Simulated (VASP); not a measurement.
# Mo8S15 (a cell with a defect) in VASP: single point with PBE

Aim: the single point of Mo8S15 (a cell with a defect) with PBE.

All numbers are computed with VASP 6.6.1; they aren't measurements. Logs are shortened: lines on timing, memory, paths and dates and some standing lists are left out, and cuts for length are marked.

### 1 The cell of the first run

The cell holds a defect, 23 atoms: a = 13.476 Å, b = 13.476 Å, c = 13.476 Å, α = 27.34°, β = 27.34°, γ = 27.34°.

### 2 Single point, PBE, collinear spin

INCAR

```
SYSTEM = Mo8S15
PREC = Accurate ; ENCUT = 520
EDIFF = 1E-6 ; ISMEAR = -1
SIGMA = 0.05 ; LREAL = Auto
LASPH = .True. ; NELM = 150
ALGO = Normal ; ISIF = 2
LWAVE = .False. ; LCHARG = .False.
ISPIN = 2 ; MAGMOM = 0 0 0 0 0 0 0 0 0 0 1 0 0 0 0 0 0 0 0 0 0 0 0
LORBIT = 11 ; LMAXMIX = 4
GGA = PE ; NBANDS = 122
NELECT = 203.0 ; KPAR = 2
```

KPOINTS

```
regular mesh
0
Gamma
  2 2 2
  0 0 0
```

POSCAR

```
Mo8S15
1.0
    3.1843040000      1.8384590000     12.9641970000
   -3.1843040000      1.8384590000     12.9641970000
    0.0000000000     -3.6769170000     12.9641970000
Mo S
8 15
Direct
    0.4998466522      0.4982997661      0.5001069586
    0.5006711713      0.4991938193      1.0014443694
    0.4969314181      0.9999050821      0.5030351216
    0.4998803436      0.9981363279      1.0002232798
    1.0016136697      0.4954259502      0.5028198824
    0.9995823016      0.4983672139      1.0003076876
    0.9995954511      0.9981257949      0.5000262140
    1.0019778542      1.0001277352      0.9977966298
    0.2063809846      0.2048627099      0.2074654700
    0.1265425644      0.1250766103      0.1259129144
    0.1276216144      0.1260615449      0.6284612663
    0.2086601687      0.7048239981      0.2073318599
    0.1227370381      0.6280403391      0.1307076490
    0.2063451251      0.7055554484      0.7068093462
    0.1265399593      0.6239675575      0.6270241815
    0.7063829391      0.2069652931      0.2074057756
    0.6297037830      0.1210974028      0.1307283365
    0.7070634333      0.2048443441      0.7067954118
    0.6255083491      0.1250408337      0.6269865340
    0.7065915656      0.7051934373      0.2071244063
    0.6262829064      0.6247512782      0.1267409093
    0.7064161054      0.7048163349      0.7096437101
    0.6297422017      0.6281077781      0.6236147857
```

Potentials or basis: VASP PAW PBE potentials, release 64 (Mo_sv, S).

The run is started by

```console
$ cat potpaw_PBE.64/Mo_sv/POTCAR potpaw_PBE.64/S/POTCAR > POTCAR
$ mpirun -np 4 vasp_std > vasp.out
```

OUTCAR:

```text
SYSTEM = Mo8S15
   PREC = Accurate
   ENCUT = 520
   EDIFF = 1E-6
   ISMEAR = -1
   LREAL = Auto
   LASPH = .True.
   NELM = 150
   ISIF = 2
   ISPIN = 2
   LORBIT = 11
   GGA = PE
   NELECT = 203.0

 ion  position               nearest neighbor table
   1  0.500  0.498  0.500-  21 2.41  19 2.41  18 2.41  15 2.41  20 2.41  14 2.41   6 3.18   4 3.18
                             7 3.18   7 3.18   4 3.19   6 3.19
   2  0.501  0.499  0.001-  22 2.40  12 2.40  16 2.40  23 2.43  13 2.43  17 2.43   3 3.18   5 3.18
                             8 3.18   8 3.19   5 3.19   3 3.19
   3  0.497  1.000  0.503-  11 2.38  23 2.39  17 2.39  22 2.43  16 2.43   8 3.15   5 3.16   2 3.18
                             2 3.19   5 3.21   8 3.22
   4  0.500  0.998  0.000-  21 2.41  19 2.41  20 2.41  18 2.41  10 2.41   9 2.41   6 3.18   1 3.18
                             7 3.18   7 3.18   1 3.19   6 3.19
   5  0.002  0.495  0.503-  11 2.38  23 2.39  13 2.39  22 2.43  12 2.43   8 3.15   3 3.16   2 3.18
                             2 3.19   3 3.21   8 3.22
   6  1.000  0.498  0.000-  21 2.41  15 2.41  10 2.41  20 2.41  14 2.41   9 2.41   4 3.18   1 3.18
                             7 3.18   7 3.18   1 3.19   4 3.19
   7  1.000  0.998  0.500-  19 2.41  10 2.41  15 2.41  18 2.41   9 2.41  14 2.41   4 3.18   1 3.18
                             6 3.18   6 3.18   1 3.18   4 3.18
   8  0.002  0.000  0.998-  11 2.38  13 2.39  17 2.39  12 2.43  16 2.43   3 3.15   5 3.15   2 3.18
                             2 3.19   5 3.22   3 3.22
   9  0.206  0.205  0.207-   6 2.41   4 2.41   7 2.41
  10  0.127  0.125  0.126-   7 2.41   6 2.41   4 2.41
  11  0.128  0.126  0.628-   3 2.38   5 2.38   8 2.38
  12  0.209  0.705  0.207-   2 2.40   8 2.43   5 2.43
  13  0.123  0.628  0.131-   5 2.39   8 2.39   2 2.43
  14  0.206  0.706  0.707-   6 2.41   1 2.41   7 2.41
  15  0.127  0.624  0.627-   6 2.41   1 2.41   7 2.41
  16  0.706  0.207  0.207-   2 2.40   8 2.43   3 2.43
  17  0.630  0.121  0.131-   3 2.39   8 2.39   2 2.43
  18  0.707  0.205  0.707-   1 2.41   4 2.41   7 2.41
  19  0.626  0.125  0.627-   4 2.41   7 2.41   1 2.41
  20  0.707  0.705  0.207-   4 2.41   6 2.41   1 2.41
  21  0.626  0.625  0.127-   6 2.41   4 2.41   1 2.41
  22  0.706  0.705  0.710-   2 2.40   3 2.43   5 2.43
  23  0.630  0.628  0.624-   3 2.39   5 2.39   2 2.43

  LATTYP: Found a trigonal (rhomboedric) cell.
 ALAT       =    13.4755381085
 COS(alpha) =     0.8883222110

  Lattice vectors:

 A1 = (   3.1843040000,   1.8384590000,  12.9641970000)
 A2 = (  -3.1843040000,   1.8384590000,  12.9641970000)
 A3 = (   0.0000000000,  -3.6769170000,  12.9641970000)

Analysis of symmetry for initial positions (statically):
=====================================================================
 Subroutine PRICEL returns:
 Original cell was already a primitive cell.

 Routine SETGRP: Setting up the symmetry group for a
[... 205 lines left out ...]

 E-fermi :   7.2092     XC(G=0): -10.2131

 val. band max:        7.1077522662   @ k =   0.5000   0.0000   0.5000
 cond. band min:       7.2702061672   @ k =  -0.0000  -0.0000   0.5000
 fundamental gap:      0.1624539010
 Fermi energy:         7.2091999171

 spin component 1

 k-point     1 :       0.0000    0.0000    0.0000
  band No.  band energies     occupation
      1     -55.6120      1.00000
      2     -55.5770      1.00000
      3     -55.5734      1.00000
      4     -55.5733      1.00000
      5     -54.6325      1.00000
      6     -54.3881      1.00000
[... 917 lines left out ...]
    112       8.1995      0.00000
    113       8.1996      0.00000
 Fermi energy:         7.2091999171

 spin component 2

 k-point     1 :       0.0000    0.0000    0.0000
  band No.  band energies     occupation
      1     -55.6108      1.00000
      2     -55.5754      1.00000
      3     -55.5724      1.00000
      4     -55.5723      1.00000
      5     -54.6338      1.00000
      6     -54.2798      1.00000
[... 917 lines left out ...]
    112       8.2003      0.00000
    113       8.2005      0.00000
 [bands above 113 left out]

------------------------ aborting loop because EDIFF is reached ----------------------------------------

  FORCE on cell =-STRESS in cart. coord.  units (eV):
  Direction    XX          YY          ZZ          XY          YZ          ZX
  --------------------------------------------------------------------------------------
  -------------------------------------------------------------------------------------
  Total        6.7071474      6.6561217     12.8289048     -0.0114860     -0.0021749      0.0111122
  in kB       23.5984333     23.4189042     45.1372297     -0.0404123     -0.0076521      0.0390970
  external PRESSURE =      30.7181891 kB  Pullay stress =       0.0000000 kB

 VOLUME and BASIS-vectors are now :
 -----------------------------------------------------------------------------
  energy-cutoff  :      520.00
  volume of cell :      455.37
      direct lattice vectors                 reciprocal lattice vectors
     3.184304000  1.838459000 12.964197000     0.157020184  0.090655651  0.025711836
    -3.184304000  1.838459000 12.964197000    -0.157020184  0.090655651  0.025711836
     0.000000000 -3.676917000 12.964197000     0.000000000 -0.181311301  0.025711843

 POSITION                                       TOTAL-FORCE (eV/Angst)
 -----------------------------------------------------------------------------------
      0.00493     -0.00380     19.42365        -0.003275      0.003867     -0.001561
      0.00470      1.83290     12.98117         0.006698     -0.012569      0.005198
     -1.60162      0.90225     25.92673        -0.004063      0.018868     -0.005964
     -1.58660      2.75322     19.42348        -0.000809     -0.006518      0.000746
     -1.57245     -0.93504     12.96238         0.002853      0.008797     -0.003762
      1.59602      2.75279     19.42370         0.001426      0.000911     -0.000640
[... 15 lines left out ...]
      0.00509     -0.01481     27.49546         0.001795     -0.002590     -0.000929
      0.00520      0.01953     24.39168         0.000347     -0.009879      0.007803
 -----------------------------------------------------------------------------------
    total drift:                               -0.000244      0.000781     -0.006104

  FREE ENERGIE OF THE ION-ELECTRON SYSTEM (eV)
  ---------------------------------------------------
  free  energy   TOTEN  =      -161.2564481915 eV

  energy  without entropy=     -161.1840544502  energy(sigma->0) =     -161.22025132

 total charge

# of ion       s       p       d       tot
------------------------------------------
    1        2.289   6.215   3.961  12.465
    2        2.288   6.214   3.959  12.461
    3        2.281   6.190   3.947  12.418
    4        2.289   6.215   3.961  12.465
    5        2.281   6.190   3.948  12.418
    6        2.289   6.215   3.961  12.465
[... 15 lines left out ...]
   22        1.356   2.356   0.000   3.712
   23        1.360   2.354   0.000   3.714
--------------------------------------------------
tot         38.726  84.878  31.645 155.248

 magnetization (x)

# of ion       s       p       d       tot
------------------------------------------
    1        0.000   0.000   0.001   0.001
    2       -0.000  -0.001  -0.003  -0.004
    3        0.001   0.002   0.159   0.163
    4        0.000   0.000   0.001   0.001
    5        0.001   0.002   0.159   0.162
    6        0.000   0.000   0.001   0.001
[... 15 lines left out ...]
   22       -0.000  -0.003   0.000  -0.003
   23       -0.000  -0.004   0.000  -0.004
--------------------------------------------------
tot          0.003  -0.017   0.481   0.467
```

OSZICAR:

```text
N       E                     dE             d eps       ncg     rms          rms(c)
DAV:   1     0.193101477936E+04    0.19310E+04   -0.11139E+05  4360   0.157E+03
DAV:   2    -0.340870155878E+02   -0.19651E+04   -0.19091E+04  4660   0.407E+02
DAV:   3    -0.167468371472E+03   -0.13338E+03   -0.13111E+03  4776   0.922E+01
[... 17 lines left out ...]
DAV:  21    -0.161256360620E+03   -0.60245E-04   -0.19265E-04  4512   0.394E-02    0.383E-02
DAV:  22    -0.161256438387E+03   -0.77767E-04   -0.33112E-04  4896   0.445E-02    0.187E-02
DAV:  23    -0.161256445944E+03   -0.75566E-05   -0.22745E-05  4496   0.126E-02    0.920E-03
DAV:  24    -0.161256447702E+03   -0.17587E-05   -0.40431E-06  4024   0.551E-03    0.425E-03
DAV:  25    -0.161256448192E+03   -0.48919E-06   -0.16980E-06  3176   0.360E-03
   1 F= -.16125645E+03 E0= -.16122025E+03  d E =-.723937E-01  mag=     0.5434
```

It took 63 min on 4 MPI ranks of Intel Xeon Platinum 8259CL at 2.50GHz (Skylake/Cascade Lake), shared host; peak memory 1.6 GiB.

Results:

| Quantity | Value |
| --- | --- |
| Free energy | -161.2564 eV |
| Largest force | 0.020 eV/Å |
| Net moment | 0.54 μB per cell |
| Site moments | Mo +0.00, -0.00, +0.16 (each value once); S +0.00, -0.00 (each value once) μB |
| Valence electrons inside the program's atomic spheres | Mo 12.46, 12.42 (each value once); S 3.71, 3.73 (each value once) |

Forces in eV/Å, atoms in the order of the input:
```
Mo  -0.003  0.004 -0.002
Mo   0.007 -0.013  0.005
Mo  -0.004  0.019 -0.006
Mo  -0.001 -0.007  0.001
Mo   0.003  0.009 -0.004
Mo   0.001  0.001 -0.001
Mo   0.003 -0.001  0.004
Mo  -0.007 -0.010 -0.016
S    0.000  0.000 -0.016
S    0.001  0.000  0.011
S    0.000 -0.005  0.009
S    0.003 -0.001  0.000
S    0.003  0.006  0.013
S    0.000  0.000 -0.016
S   -0.002  0.002  0.012
S   -0.002  0.001  0.000
S   -0.003  0.006  0.013
S    0.000  0.000 -0.013
S    0.000  0.001  0.007
S    0.001  0.000 -0.016
S   -0.002 -0.001  0.008
S    0.002 -0.003 -0.001
S    0.000 -0.010  0.008
```

Caveat: the k points lie up to 0.58 Å⁻¹ apart; the cell carries a net charge on a neutralising background, which shifts energy and pressure; the cell is charged against a uniform background, so pressure and absolute levels hang on convention.
